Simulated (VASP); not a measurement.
# Sc4BSb3 (Pmm2) in VASP: single point with PBE

Aim: the single point of Sc4BSb3 with PBE.

Program: VASP 6.6.1. These are calculated values, not measurements. Logs are shortened: lines on timing, memory, paths and dates and some standing lists are left out, and cuts for length are marked.

## Step 1: The cell of the first run

The structure is orthorhombic, space group Pmm2 (No. 25). The conventional cell has a = 3.584 Å, b = 4.124 Å, c = 12.295 Å, α = 90.00°, β = 90.00°, γ = 90.00°. Sc (site symmetry mm2) has 1 B at 2.38 Å and 4 Sb at 2.95 Å within 3.1 Å. Within 3.7 Å of Sc (site symmetry mm2) lie 5 Sb at 2.83 to 2.91 Å and 2 B at 3.19 Å and 4 Sc at 3.38 to 3.58 Å. Within 3.6 Å of Sc (site symmetry mm2) lie 4 B at 2.77 Å and 3 Sb at 2.96 to 3.06 Å and 8 Sc at 3.36 to 3.58 Å. Sc (site symmetry mm2) has 6 Sb at 2.99 to 3.06 Å and 4 Sc at 3.58 to 3.81 Å within 3.9 Å. Within 3.2 Å of B (site symmetry mm2) lie 7 Sc at 2.38 to 3.19 Å and 2 Sb at 2.47 Å. Within 4.2 Å of Sb (site symmetry mm2) lie 5 Sc at 2.91 to 2.99 Å and 6 Sb at 3.58 to 4.12 Å. Sb (site symmetry mm2) has 7 Sc at 2.95 to 3.06 Å and 6 Sb at 3.58 to 4.12 Å within 4.2 Å. Sb (site symmetry mm2) has 2 B at 2.47 Å and 6 Sc at 2.83 to 2.96 Å within 3.3 Å.

The cell was generated, and may not be a known phase.

## Step 2: Single point, PBE, collinear spin

Input file INCAR:

```
PREC = Accurate
ENCUT = 500
EDIFF = 1E-6
ISMEAR = 0
SIGMA = 0.1
LREAL = F
LASPH = T
NELM = 200
ALGO = Normal
ISIF = 2
LWAVE = F
LCHARG = F
ISPIN = 2
MAGMOM = 1 1 1 1 0 0 0 0
LORBIT = 11
LMAXMIX = 4
GGA = PE
NBANDS = 45
GGA_COMPAT = F
```

Input file KPOINTS:

```
Automatic mesh
0
Gamma
  6 4 2
```

Input file POSCAR:

```
Sc4BSb3
1.0
    3.5843594740      0.0000000000      0.0000000000
    0.0000000000      4.1238857243      0.0000000000
    0.0000000000      0.0000000000     12.2952839984
Sc B Sb
4 1 3
Direct
    0.0000000000      0.0000000000      0.2924475817
    0.0000000000      0.5000000000      0.9007442364
    0.5000000000      0.5000000000      0.1340088275
    0.5000000000      0.0000000000      0.5659737519
    0.0000000000      0.0000000000      0.0990619632
    0.0000000000      0.5000000000      0.6644356042
    0.5000000000      0.5000000000      0.3825654507
    0.5000000000      0.0000000000      0.9607625744
```

Potentials or basis: VASP PAW PBE potentials, release 64 (Sc_sv, B, Sb).

Run with:

```sh
> cat potpaw_PBE.64/Sc_sv/POTCAR potpaw_PBE.64/B/POTCAR potpaw_PBE.64/Sb/POTCAR > POTCAR
> mpirun -np 1 vasp_std > vasp.out
```

OUTCAR:

```text
PREC = Accurate
   ENCUT = 500
   EDIFF = 1E-6
   ISMEAR = 0
   LREAL = F
   LASPH = T
   NELM = 200
   ISIF = 2
   ISPIN = 2
   LORBIT = 11
   GGA = PE

 ion  position               nearest neighbor table
   1  0.000  0.000  0.292-   5 2.38   7 2.95   7 2.95   7 2.95   7 2.95   3 3.36   3 3.36   3 3.36
                             3 3.36
   2  0.000  0.500  0.901-   8 2.83   8 2.83   8 2.83   8 2.83   6 2.91   3 3.38   3 3.38
   3  0.500  0.500  0.134-   5 2.77   5 2.77   5 2.77   5 2.77   8 2.96   8 2.96   7 3.06   1 3.36
                             1 3.36   1 3.36   1 3.36   2 3.38   2 3.38
   4  0.500  0.000  0.566-   6 2.99   6 2.99   6 2.99   6 2.99   7 3.06   7 3.06
   5  0.000  0.000  0.099-   1 2.38   8 2.47   8 2.47   3 2.77   3 2.77   3 2.77   3 2.77
   6  0.000  0.500  0.664-   2 2.91   4 2.99   4 2.99   4 2.99   4 2.99
   7  0.500  0.500  0.383-   1 2.95   1 2.95   1 2.95   1 2.95   4 3.06   4 3.06   3 3.06
   8  0.500  0.000  0.961-   5 2.47   5 2.47   2 2.83   2 2.83   2 2.83   2 2.83   3 2.96   3 2.96

  LATTYP: Found a simple orthorhombic cell.
 ALAT       =     3.5843594740
 B/A-ratio  =     1.1505223609
 C/A-ratio  =     3.4302597403

  Lattice vectors:

 A1 = (   3.5843594740,   0.0000000000,   0.0000000000)
 A2 = (   0.0000000000,   4.1238857243,   0.0000000000)
 A3 = (   0.0000000000,   0.0000000000,  12.2952839984)

Analysis of symmetry for initial positions (statically):
=====================================================================
 Subroutine PRICEL returns:
 Original cell was already a primitive cell.

 Routine SETGRP: Setting up the symmetry group for a
 simple orthorhombic supercell.

 Subroutine GETGRP returns: Found  4 space group operations
 (whereof  4 operations were pure point group operations)
 out of a pool of  8 trial point group operations.

The static configuration has the point symmetry C_2v.

Analysis of symmetry for dynamics (positions and initial velocities):
=====================================================================
 Subroutine PRICEL returns:
 Original cell was already a primitive cell.

 Routine SETGRP: Setting up the symmetry group for a
 simple orthorhombic supercell.

 Subroutine GETGRP returns: Found  4 space group operations
 (whereof  4 operations were pure point group operations)
 out of a pool of  8 trial point group operations.

The dynamic configuration has the point symmetry C_2v.

Analysis of structural, dynamic, and magnetic symmetry:
=====================================================================
 Subroutine PRICEL returns:
 Original cell was already a primitive cell.

 Routine SETGRP: Setting up the symmetry group for a
 simple orthorhombic supercell.

 Subroutine GETGRP returns: Found  4 space group operations
 (whereof  4 operations were pure point group operations)
 out of a pool of  8 trial point group operations.

The overall configuration has the point symmetry C_2v.

 Subroutine INISYM returns: Found  4 space group operations
 (whereof  4 operations are pure point group operations),
 and found     1 'primitive' translations

----------------------------------------------------------------------------------------

                                     Primitive cell

  volume of cell :     181.7426

  direct lattice vectors                    reciprocal lattice vectors
     3.584359474  0.000000000  0.000000000     0.278989875  0.000000000  0.000000000
     0.000000000  4.123885724  0.000000000     0.000000000  0.242489746  0.000000000
     0.000000000  0.000000000 12.295283998     0.000000000  0.000000000  0.081331997

  length of vectors
     3.584359474  4.123885724 12.295283998     0.278989875  0.242489746  0.081331997

  position of ions in fractional coordinates (direct lattice)
     0.000000000  0.000000000  0.292447582
     0.000000000  0.500000000  0.900744236
     0.500000000  0.500000000  0.134008827
     0.500000000  0.000000000  0.565973752
     0.000000000  0.000000000  0.099061963
     0.000000000  0.500000000  0.664435604
     0.500000000  0.500000000  0.382565451
     0.500000000  0.000000000  0.960762574

  ion indices of the primitive-cell ions
   primitive index   ion index
                 1           1
                 2           2
                 3           3
                 4           4
[... 63 lines left out ...]
   NGX,Y,Z   is equivalent  to a cutoff of  12.99, 12.09, 12.17 a.u.
   NGXF,Y,Z  is equivalent  to a cutoff of  25.97, 24.19, 24.34 a.u.
 SYSTEM =  unknown system
   PREC   = accura    normal or accurate (medium, high low for compatibility)
   ISTART =      0    job   : 0-new  1-cont  2-samecut
   ICHARG =      2    charge: 1-file 2-atom 10-const
   ISPIN  =      2    spin polarized calculation?
   LNONCOLLINEAR =      F non collinear calculations
   LSORBIT =      F    spin-orbit coupling
   LASPH  =      T    aspherical Exc in radial PAW
   ENCUT  =  500.0 eV  36.75 Ry    6.06 a.u.   6.54  7.52 22.42*2*pi/ulx,y,z
   NELM   =    200;   NELMIN=  2; NELMDL= -5     # of ELM steps
   EDIFF  = 0.1E-05   stopping-criterion for ELM
   LREAL  =      F    real-space projection
   EDIFFG = 0.1E-04   stopping-criterion for IOM
   NSW    =      0    number of steps for IOM
   IBRION =     -1    ionic relax: 0-MD 1-quasi-New 2-CG
   NFREE  =      0    steps in history (QN), initial steepest desc. (CG)
   ISIF   =      2    stress and relaxation
   ISYM   =      2    0-nonsym 1-usesym 2-fastsym
   POTIM  = 0.5000    time-step for ionic-motion
   TEBEG  =    0.0;   TEEND  =   0.0 temperature during run
   PSTRESS=    0.0 pullay stress
   NELECT =      62.0000    total number of electrons
   NUPDOWN=      -1.0000    fix difference up-down
   EMIN   =  10.00;   EMAX   =-10.00  energy-range for DOS
   EFERMI =   0.00;   METHOD = LEGACY
   ISMEAR =     0;   SIGMA  =   0.10  broadening in eV -4-tet -1-fermi 0-gaus
   EFERMI_NEDOS =   21; number of points for ismear=-14 and -15
   IALGO  =     38    algorithm
   IMIX   =      4    mixing-type and parameters
     AMIX     =   0.40;   BMIX     =  1.00
     AMIX_MAG =   1.60;   BMIX_MAG =  1.00
  volume/ion in A,a.u.               =      22.72       153.31
  Fermi-wavevector in a.u.,A,eV,Ry     =   1.143896  2.161650 17.803192  1.308498
  Thomas-Fermi vector in A             =   2.280590
   LORBIT       =     11    0 simple, 1 ext, 2 COOP (PROOUT), +10 PAW based schemes
   GGA     = PE    functional components
   LHFCALC =     F    Hartree Fock is set to
   AEXX    =    0.0000 exact exchange contribution
   IVDW    =     0    specifies the selected vdW correction
   LEPSILON=     F    determine dielectric tensor
   LRPA    =     F    only Hartree local field effects (RPA)
 spin polarized calculation
 Gauss-broadening in eV      SIGMA  =   0.10
  energy-cutoff  :      500.00
  volume of cell :      181.74
 maximum number of plane-waves:      4652
 NGX is ok and might be reduce to    28
   NGX = 13   NGY = 15   NGZ = 45

 number of electron      61.9999990 magnetization       0.3523962

 Free energy of the ion-electron system (eV)
  ---------------------------------------------------
  ext. energy  EPLUGINS =         0.00000000
  ---------------------------------------------------
  free energy    TOTEN  =       -48.15064284 eV

  energy without entropy =      -48.12587075  energy(sigma->0) =      -48.13825679

 E-fermi :   5.9781     XC(G=0): -10.0778

 val. band max:        5.9779643568   @ k =   0.5000   0.5000   0.5000
 cond. band min:       5.9918529877   @ k =   0.0000   0.2500   0.5000
 fundamental gap:      0.0138886310
 Fermi energy:         5.9780728494

 spin component 1

 k-point     1 :       0.0000    0.0000    0.0000
  band No.  band energies     occupation
      1     -44.0343      1.00000
      2     -43.8303      1.00000
      3     -43.5071      1.00000
      4     -43.4757      1.00000
      5     -22.7785      1.00000
      6     -22.6165      1.00000
[... 1093 lines left out ...]
     42       8.6715      0.00000
     43       8.7699      0.00000
 Fermi energy:         5.9780728494

 spin component 2

 k-point     1 :       0.0000    0.0000    0.0000
  band No.  band energies     occupation
      1     -43.9609      1.00000
      2     -43.8261      1.00000
      3     -43.4814      1.00000
      4     -43.4225      1.00000
      5     -22.6927      1.00000
      6     -22.5180      1.00000
[... 1093 lines left out ...]
     42       8.6951      0.00000
     43       8.8002      0.00000
 [bands above 43 left out]

------------------------ aborting loop because EDIFF is reached ----------------------------------------

  FORCE on cell =-STRESS in cart. coord.  units (eV):
  Direction    XX          YY          ZZ          XY          YZ          ZX
  --------------------------------------------------------------------------------------
  -------------------------------------------------------------------------------------
  Total        1.2401355     -0.2621129     -0.0911959      0.0000000      0.0000000      0.0000000
  in kB       10.9325881     -2.3106932     -0.8039503      0.0000000      0.0000000      0.0000000
  external PRESSURE =       2.6059815 kB  Pullay stress =       0.0000000 kB

 VOLUME and BASIS-vectors are now :
 -----------------------------------------------------------------------------
  energy-cutoff  :      500.00
  volume of cell :      181.74
      direct lattice vectors                 reciprocal lattice vectors
     3.584359474  0.000000000  0.000000000     0.278989875  0.000000000  0.000000000
     0.000000000  4.123885724  0.000000000     0.000000000  0.242489746  0.000000000
     0.000000000  0.000000000 12.295283998     0.000000000  0.000000000  0.081331997

 POSITION                                       TOTAL-FORCE (eV/Angst)
 -----------------------------------------------------------------------------------
      0.00000      0.00000      3.59573         0.000000      0.000000      0.019492
      0.00000      2.06194     11.07491         0.000000      0.000000     -0.070757
      1.79218      2.06194      1.64768         0.000000      0.000000      0.023502
      1.79218      0.00000      6.95881         0.000000      0.000000      0.154952
      0.00000      0.00000      1.21799         0.000000      0.000000     -0.055462
      0.00000      2.06194      8.16942         0.000000      0.000000     -0.059286
      1.79218      2.06194      4.70375         0.000000      0.000000     -0.072574
      1.79218      0.00000     11.81285         0.000000      0.000000      0.060133
 -----------------------------------------------------------------------------------
    total drift:                                0.000000      0.000000      0.000786

  FREE ENERGIE OF THE ION-ELECTRON SYSTEM (eV)
  ---------------------------------------------------
  free  energy   TOTEN  =       -48.1506428365 eV

  energy  without entropy=      -48.1258707513  energy(sigma->0) =      -48.13825679

 total charge

# of ion       s       p       d       tot
------------------------------------------
    1        2.198   6.143   1.094   9.435
    2        2.190   6.128   1.154   9.471
    3        2.172   6.127   1.057   9.355
    4        2.178   6.106   1.033   9.317
    5        0.703   0.915   0.000   1.618
    6        1.137   1.359   0.020   2.516
    7        1.124   1.385   0.030   2.539
    8        1.112   1.421   0.059   2.592
--------------------------------------------------
tot         12.814  29.582   4.446  46.843

 magnetization (x)

# of ion       s       p       d       tot
------------------------------------------
    1        0.003   0.006   0.067   0.076
    2        0.001   0.000   0.005   0.006
    3        0.000   0.001   0.024   0.025
    4        0.003   0.007   0.080   0.090
    5       -0.000  -0.001   0.000  -0.002
    6       -0.001  -0.006   0.001  -0.006
    7       -0.001  -0.010   0.003  -0.008
    8       -0.000  -0.001   0.000  -0.001
--------------------------------------------------
tot          0.005  -0.004   0.179   0.180
```

Run time: 12 min. Hardware: 1 thread of Intel Xeon 8259CL, shared host; peak memory 0.5 GiB.

Results:

| Quantity | Value |
| --- | --- |
| Free energy | -48.1506 eV |
| Pressure | 0.3 GPa |
| Largest force | 0.155 eV/Å |
| Net moment | 0.35 μB per cell |
| Site moments | Sc +0.08, +0.01, +0.03, +0.09; B -0.00; Sb -0.01, -0.00 (each value once) μB |
| Valence electrons inside the program's atomic spheres | Sc 9.44, 9.47, 9.36, 9.32; B 1.62; Sb 2.52, 2.54, 2.59 |

Forces in eV/Å, atoms in the order of the input:
```
Sc   0.000  0.000  0.019
Sc   0.000  0.000 -0.071
Sc   0.000  0.000  0.024
Sc   0.000  0.000  0.155
B    0.000  0.000 -0.055
Sb   0.000  0.000 -0.059
Sb   0.000  0.000 -0.073
Sb   0.000  0.000  0.060
```

Caveat: the k points lie up to 0.38 Å⁻¹ apart; a moment this small can come from the mesh or the smearing; spin-orbit coupling is left out, which moves the levels of the heavy elements.
